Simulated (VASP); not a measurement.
# VGa15As16 (a cell with a defect) in VASP: single point with PBE

Aim: the single point of VGa15As16 (a cell with a defect) with PBE.

Program: VASP 6.6.1. These are calculated values, not measurements. Logs are shortened: lines on timing, memory, paths and dates and some standing lists are left out, and cuts for length are marked.

## (1) The cell of the first run

The cell holds a defect, 32 atoms: a = 9.812 Å, b = 9.812 Å, c = 9.812 Å, α = 109.47°, β = 109.47°, γ = 109.47°.

## (2) Single point, PBE

The input, INCAR:

```
SYSTEM = VGa15As16
PREC     = Accurate       ! precision mode
ENCUT    = 400            ! plane-wave cutoff, eV
EDIFF    = 1E-6           ! SCF threshold, eV
ISMEAR   = -1             ! smearing method
SIGMA    = 0.01           ! smearing width, eV
LREAL    = Auto         
LASPH    = .True.         ! aspherical terms in the spheres
NELM     = 120            ! most SCF steps
ALGO     = Normal         ! electronic algorithm
ISIF     = 2              ! what is computed and relaxed
LWAVE    = .False.        ! write WAVECAR
LCHARG   = .True.         ! write CHGCAR
GGA      = PE             ! functional
LELF     = .True.         ! ELF
LVHAR    = .True.       
NBANDS   = 166            ! bands
NELECT   = 286.0        
GGA_COMPAT= .False.
```

The input, KPOINTS:

```
Automatic mesh
0
Gamma
  2 2 2
  0.5 0.5 0.5
```

The input, POSCAR:

```
VGa15As16
1.0
   -5.6649742041      5.6649742041     -5.6649742041
    5.6649742041      5.6649742041      5.6649742041
    5.6649742041     -5.6649742041     -5.6649742041
Ga V As
15 1 16
Direct
   -0.0027288051     -0.0036667402     -0.0016068057
    0.0020072651      0.2493258303      0.7526100595
    0.0020943970      0.5024510391      0.4997131113
   -0.0028274121      0.7480141581      0.2465116304
    0.2502972960      0.0011541412      0.7526911269
    0.2503116610      0.5024325482      0.2514095279
    0.2503238018      0.7493407171     -0.0003126634
    0.5033276355      0.0012056148      0.4996786527
    0.5032759777      0.2493388310      0.2513812347
    0.4985084040      0.4975445794      0.0008968960
    0.4983894950      0.7504803484      0.7477370605
    0.7490065146     -0.0037085878      0.2466018570
    0.7503067997      0.2492640982     -0.0002899783
    0.7516319193      0.4975840749      0.7479051512
    0.7502806051      0.7493402636      0.4996540021
    0.2502230294      0.2493174315      0.4996112003
   -0.0006649707     -0.0015815291      0.7498965181
    0.0090563607      0.2493580867      0.4996105521
   -0.0006299980      0.4996145930      0.2487402263
    0.0000726522      0.7481767880     -0.0015664878
    0.2502026177      0.0081370797      0.4995939599
    0.2502745032      0.2493687425      0.2584546613
    0.2502554940      0.5002337363      0.0007885013
    0.2502946798      0.7505766405      0.7506404256
    0.5005761424     -0.0015490387      0.2487309274
    0.5012705745      0.2493450648      0.0008324357
    0.4914557896      0.4904202475      0.7407660130
    0.5012316748      0.7505941905      0.4996146321
    0.7490004189     -0.0010897842     -0.0016495241
    0.7514866308      0.2493625530      0.7506735804
    0.7514599794      0.5002588963      0.4996262448
    0.7490643905      0.7481278487      0.2493800953
```

Potentials or basis: VASP PAW PBE potentials, release 64 (Ga_d, V_sv, As).

Started as:

```
> cat potpaw_PBE.64/Ga_d/POTCAR potpaw_PBE.64/V_sv/POTCAR potpaw_PBE.64/As/POTCAR > POTCAR
> mpirun -np 1 vasp_std > vasp.out
```

OUTCAR:

```text
SYSTEM = VGa15As16
   PREC = Accurate
   ENCUT = 400
   EDIFF = 1E-6
   ISMEAR = -1
   LREAL = Auto
   LASPH = .True.
   NELM = 120
   ISIF = 2
   GGA = PE
   NELECT = 286.0

 ion  position               nearest neighbor table
   1  0.997  0.996  0.998-  20 2.44  29 2.44  17 2.45  22 2.51
   2  0.002  0.249  0.753-  23 2.44  17 2.44  30 2.45  18 2.51
   3  0.002  0.502  0.500-  24 2.44  19 2.44  31 2.45  18 2.51
   4  0.997  0.748  0.247-  20 2.44  32 2.44  19 2.45  21 2.51
   5  0.250  0.001  0.753-  26 2.44  17 2.44  24 2.45  21 2.51
   6  0.250  0.502  0.251-  28 2.44  19 2.44  23 2.45  22 2.51
[... 24 lines left out ...]
  31  0.751  0.500  0.500-  14 2.44   9 2.44  15 2.45   3 2.45
  32  0.749  0.748  0.249-   4 2.44  12 2.44  15 2.45  10 2.45

  LATTYP: Found a body centered cubic cell.
 ALAT       =    11.3299484082

  Lattice vectors:

 A1 = (  -5.6649742041,   5.6649742041,  -5.6649742041)
 A2 = (   5.6649742041,   5.6649742041,   5.6649742041)
 A3 = (   5.6649742041,  -5.6649742041,  -5.6649742041)

Analysis of symmetry for initial positions (statically):
=====================================================================
 Subroutine PRICEL returns:
 Original cell was already a primitive cell.

 Routine SETGRP: Setting up the symmetry group for a
 body centered cubic supercell.

 Subroutine GETGRP returns: Found  1 space group operations
 (whereof  1 operations were pure point group operations)
 out of a pool of 48 trial point group operations.

The static configuration has the point symmetry C_1 .

Analysis of symmetry for dynamics (positions and initial velocities):
=====================================================================
 Subroutine PRICEL returns:
 Original cell was already a primitive cell.

 Routine SETGRP: Setting up the symmetry group for a
 body centered cubic supercell.

 Subroutine GETGRP returns: Found  1 space group operations
 (whereof  1 operations were pure point group operations)
 out of a pool of 48 trial point group operations.

The dynamic configuration has the point symmetry C_1 .

 Subroutine INISYM returns: Found  1 space group operations
 (whereof  1 operations are pure point group operations),
 and found     1 'primitive' translations

----------------------------------------------------------------------------------------

                                     Primitive cell

  volume of cell :     727.1999

  direct lattice vectors                    reciprocal lattice vectors
    -5.664974204  5.664974204 -5.664974204     0.000000000  0.088261655 -0.088261655
     5.664974204  5.664974204  5.664974204     0.088261655  0.088261655  0.000000000
     5.664974204 -5.664974204 -5.664974204     0.088261655  0.000000000 -0.088261655

  length of vectors
     9.812023145  9.812023145  9.812023145     0.124820830  0.124820830  0.124820830

  position of ions in fractional coordinates (direct lattice)
     0.997271195  0.996333260  0.998393194
     0.002007265  0.249325830  0.752610060
     0.002094397  0.502451039  0.499713111
     0.997172588  0.748014158  0.246511630
     0.250297296  0.001154141  0.752691127
     0.250311661  0.502432548  0.251409528
[... 24 lines left out ...]
     0.751459979  0.500258896  0.499626245
     0.749064391  0.748127849  0.249380095

  ion indices of the primitive-cell ions
   primitive index   ion index
                 1           1
                 2           2
                 3           3
                 4           4
                 5           5
                 6           6
[... 24 lines left out ...]
                31          31
                32          32

----------------------------------------------------------------------------------------

 KPOINTS: Automatic mesh

Automatic generation of k-mesh.
 Grid dimensions read from file:
 generate k-points for:    2    2    2

 Generating k-lattice:

  Cartesian coordinates                     Fractional coordinates (reciprocal lattice)
     0.000000000  0.044130828 -0.044130828     0.500000000  0.000000000  0.000000000
     0.044130828  0.044130828  0.000000000     0.000000000  0.500000000  0.000000000
     0.044130828  0.000000000 -0.044130828     0.000000000  0.000000000  0.500000000

  Length of vectors
     0.062410415  0.062410415  0.062410415

  Shift w.r.t. Gamma in fractional coordinates (k-lattice)
     0.500000000  0.500000000  0.500000000

 Subroutine IBZKPT returns following result:
 ===========================================

 Found      4 irreducible k-points:

 Following reciprocal coordinates:
            Coordinates               Weight
  0.250000  0.250000  0.250000      2.000000
 -0.250000  0.250000  0.250000      2.000000
  0.250000 -0.250000  0.250000      2.000000
  0.250000  0.250000 -0.250000      2.000000
   k-points           NKPTS =      4   k-points in BZ     NKDIM =      4   number of bands    NBANDS=    166
   number of dos      NEDOS =    301   number of ions     NIONS =     32
   total plane-waves  NPLWV = 262144
   dimension x,y,z NGX =    64 NGY =   64 NGZ =   64
   dimension x,y,z NGXF=   128 NGYF=  128 NGZF=  128
   ions per type =              15   1  16
   NGX,Y,Z   is equivalent  to a cutoff of  10.84, 10.84, 10.84 a.u.
   NGXF,Y,Z  is equivalent  to a cutoff of  21.69, 21.69, 21.69 a.u.
 SYSTEM =  VGa15As16
   PREC   = accura    normal or accurate (medium, high low for compatibility)
   ISTART =      0    job   : 0-new  1-cont  2-samecut
   ICHARG =      2    charge: 1-file 2-atom 10-const
   ISPIN  =      1    spin polarized calculation?
   LNONCOLLINEAR =      F non collinear calculations
   LSORBIT =      F    spin-orbit coupling
   LASPH  =      T    aspherical Exc in radial PAW
   ENCUT  =  400.0 eV  29.40 Ry    5.42 a.u.  16.00 16.00 16.00*2*pi/ulx,y,z
   NELM   =    120;   NELMIN=  2; NELMDL= -5     # of ELM steps
   EDIFF  = 0.1E-05   stopping-criterion for ELM
   LREAL  =      T    real-space projection
   EDIFFG = 0.1E-04   stopping-criterion for IOM
   NSW    =      0    number of steps for IOM
   IBRION =     -1    ionic relax: 0-MD 1-quasi-New 2-CG
   NFREE  =      0    steps in history (QN), initial steepest desc. (CG)
   ISIF   =      2    stress and relaxation
   ISYM   =      2    0-nonsym 1-usesym 2-fastsym
   POTIM  = 0.5000    time-step for ionic-motion
   TEBEG  =    0.0;   TEEND  =   0.0 temperature during run
   PSTRESS=    0.0 pullay stress
   NELECT =     286.0000    total number of electrons
   NUPDOWN=      -1.0000    fix difference up-down
   EMIN   =  10.00;   EMAX   =-10.00  energy-range for DOS
   EFERMI =   0.00;   METHOD = LEGACY
   ISMEAR =    -1;   SIGMA  =   0.01  broadening in eV -4-tet -1-fermi 0-gaus
   EFERMI_NEDOS =   21; number of points for ismear=-14 and -15
   IALGO  =     38    algorithm
   IMIX   =      4    mixing-type and parameters
     AMIX     =   0.40;   BMIX     =  1.00
     AMIX_MAG =   1.60;   BMIX_MAG =  1.00
  volume/ion in A,a.u.               =      22.72       153.36
  Fermi-wavevector in a.u.,A,eV,Ry     =   1.199441  2.266615 19.574142  1.438659
  Thomas-Fermi vector in A             =   2.335304
   LORBIT       =      0    0 simple, 1 ext, 2 COOP (PROOUT), +10 PAW based schemes
   GGA     = PE    functional components
   LHFCALC =     F    Hartree Fock is set to
   AEXX    =    0.0000 exact exchange contribution
   IVDW    =     0    specifies the selected vdW correction
   LEPSILON=     F    determine dielectric tensor
   LRPA    =     F    only Hartree local field effects (RPA)
 non-spin polarized calculation
  energy-cutoff  :      400.00
  volume of cell :      727.20
 maximum number of plane-waves:     13258
   NGX = 31   NGY = 31   NGZ = 31

 number of electron     286.0000018 magnetization

 Free energy of the ion-electron system (eV)
  ---------------------------------------------------
  ext. energy  EPLUGINS =         0.00000000
  ---------------------------------------------------
  free energy    TOTEN  =      -144.28335677 eV

  energy without entropy =     -144.28335677  energy(sigma->0) =     -144.28335677

 E-fermi :   3.4908     XC(G=0):  -9.5166

 val. band max:        3.2560097501   @ k =   0.2500   0.2500   0.2500
 cond. band min:       3.7198325283   @ k =   0.2500   0.2500  -0.2500
 fundamental gap:      0.4638227782
 Fermi energy:         3.4908065408

 k-point     1 :       0.2500    0.2500    0.2500
  band No.  band energies     occupation
      1     -61.1125      2.00000
      2     -34.9819      2.00000
      3     -34.9818      2.00000
      4     -34.9817      2.00000
      5     -11.0030      2.00000
      6     -11.0002      2.00000
[... 147 lines left out ...]
    154       6.1825      0.00000
    155       6.1827      0.00000

 k-point     2 :      -0.2500    0.2500    0.2500
  band No.  band energies     occupation
      1     -61.1126      2.00000
      2     -34.9820      2.00000
      3     -34.9819      2.00000
      4     -34.9818      2.00000
      5     -11.0074      2.00000
      6     -11.0073      2.00000
[... 147 lines left out ...]
    154       6.4287      0.00000
    155       6.6029      0.00000

 k-point     3 :       0.2500   -0.2500    0.2500
  band No.  band energies     occupation
      1     -61.1126      2.00000
      2     -34.9820      2.00000
      3     -34.9819      2.00000
      4     -34.9818      2.00000
      5     -11.0074      2.00000
      6     -11.0073      2.00000
[... 147 lines left out ...]
    154       6.4285      0.00000
    155       6.6025      0.00000

 k-point     4 :       0.2500    0.2500   -0.2500
  band No.  band energies     occupation
      1     -61.1126      2.00000
      2     -34.9820      2.00000
      3     -34.9819      2.00000
      4     -34.9818      2.00000
      5     -11.0073      2.00000
      6     -11.0073      2.00000
[... 147 lines left out ...]
    154       6.4285      0.00000
    155       6.6025      0.00000
 [bands above 155 left out]

------------------------ aborting loop because EDIFF is reached ----------------------------------------

  FORCE on cell =-STRESS in cart. coord.  units (eV):
  Direction    XX          YY          ZZ          XY          YZ          ZX
  --------------------------------------------------------------------------------------
  -------------------------------------------------------------------------------------
  Total       -4.7076138     -4.6870026     -4.6942972     -0.0001953     -0.0043745     -0.0254224
  in kB      -10.3718830    -10.3264721    -10.3425436     -0.0004302     -0.0096379     -0.0560109
  external PRESSURE =     -10.3469662 kB  Pullay stress =       0.0000000 kB

 VOLUME and BASIS-vectors are now :
 -----------------------------------------------------------------------------
  energy-cutoff  :      400.00
  volume of cell :      727.20
      direct lattice vectors                 reciprocal lattice vectors
    -5.664974204  5.664974204 -5.664974204     0.000000000  0.088261655 -0.088261655
     5.664974204  5.664974204  5.664974204     0.088261655  0.088261655  0.000000000
     5.664974204 -5.664974204 -5.664974204     0.088261655  0.000000000 -0.088261655

 POSITION                                       TOTAL-FORCE (eV/Angst)
 -----------------------------------------------------------------------------------
      5.65056      5.63785     -5.66119        -0.023062     -0.069568      0.025055
      5.66457     -2.83972     -2.86246         0.023618     -0.025254     -0.068305
      5.66537      0.02737      0.00365         0.021721      0.068012      0.025901
     -0.01499      8.48996     -2.80796        -0.021635     -0.023074      0.068507
      2.85259     -2.83951     -5.67537         0.069434     -0.024762     -0.021920
      2.85249      2.84005      0.00403         0.069371      0.021568      0.024395
[... 24 lines left out ...]
      1.40732      4.26059     -4.25342        -0.013374     -0.098494     -0.011052
      1.40743      7.06882     -1.41804        -0.015949      0.100458      0.014802
 -----------------------------------------------------------------------------------
    total drift:                                0.001183      0.011663     -0.027925

  FREE ENERGIE OF THE ION-ELECTRON SYSTEM (eV)
  ---------------------------------------------------
  free  energy   TOTEN  =      -144.2833567709 eV

  energy  without entropy=     -144.2833567709  energy(sigma->0) =     -144.28335677
```

Run time: 34 min. Hardware: 1 thread of Intel Xeon 8259CL, shared host; peak memory 0.69 GiB.

What came out:

```
Free energy   : -144.2834 eV
Largest force : 0.145 eV/Å
```

Forces on the atoms (eV/Å):
```
Ga  -0.023 -0.070  0.025
Ga   0.024 -0.025 -0.068
Ga   0.022  0.068  0.026
Ga  -0.022 -0.023  0.069
Ga   0.069 -0.025 -0.022
Ga   0.069  0.022  0.024
Ga   0.000  0.000 -0.001
Ga  -0.023  0.067 -0.021
Ga  -0.023  0.023 -0.069
Ga   0.023 -0.068 -0.021
Ga   0.022  0.023  0.068
Ga  -0.071 -0.023  0.024
Ga  -0.001  0.001 -0.001
Ga  -0.069  0.022 -0.020
Ga  -0.001  0.000  0.000
V   -0.003  0.000  0.000
As   0.011  0.100 -0.013
As   0.083 -0.083  0.083
As   0.007  0.012 -0.097
As   0.101 -0.015  0.011
As  -0.081 -0.078 -0.079
As  -0.081  0.079  0.080
As  -0.094 -0.014 -0.022
As  -0.090  0.019  0.007
As   0.100  0.010 -0.011
As   0.015 -0.015  0.098
As   0.084  0.084 -0.084
As   0.012 -0.098  0.013
As  -0.014 -0.009 -0.101
As  -0.014  0.014  0.098
As  -0.013 -0.098 -0.011
As  -0.016  0.100  0.015
```

Caveat: the cell carries a net charge on a neutralising background, which shifts energy and pressure; the cell is charged against a uniform background, so pressure and absolute levels hang on convention.
